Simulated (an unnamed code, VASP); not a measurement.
Two plane-wave programs on Pd

```
Pd
1.0
     2.70266    0.00000    0.00000
    -1.35133    2.34058    0.00000
     0.00000    0.00000    8.93834
Pd
4
Direct
  0.00000 0.00000 0.00000
  0.00000 0.00000 0.50000
  0.33333 0.66667 0.25000
  0.66667 0.33333 0.75000
```

Alike in both runs: task single point; functional PBE; k mesh 15 × 15 × 4; occupations fermi-dirac, width 0.05 eV; collinear spin.

```csv
,VASP,unnamed code
version,VASP 6.6.1,unnamed code
potentials or method,"VASP PAW PBE potentials, release 64 (Pd)","plane waves (420 eV) with PAW, scalar-relativistic"
plane-wave cutoff (eV),500,420
valence electrons in the cell,40,72
```

```tsv
	VASP	unnamed code	unnamed code less VASP
pressure (GPa)	17.0	17.4	+0.36
traceless stress, the component that is largest in VASP (GPa)	-0.46	-0.45	+0.015
net moment per atom (μB)	0.00	0.00	0.000
```

With one functional, cell and mesh, what is left measures potentials, basis and numerics. VASP's potentials hold 40 valence electrons a cell and the unnamed code's 72, so a difference there can come from the potentials and not from the codes. The unnamed code's warnings: seeded moment not kept.

How long it took:

- unnamed code: 58 s of wall time on 1 thread of an Intel Xeon Platinum 8259CL (Skylake/Cascade Lake), started by `dft run input.yaml --threads 1 --pin off --max-ram 3584MiB --backend cpu --events-out ev --progress --plain --runs-dir out`.

Each run was timed once on a host shared with other jobs, which can slow it. A time includes anything else that the run computed. The unnamed code was a development build. These times show the scale of the cost.
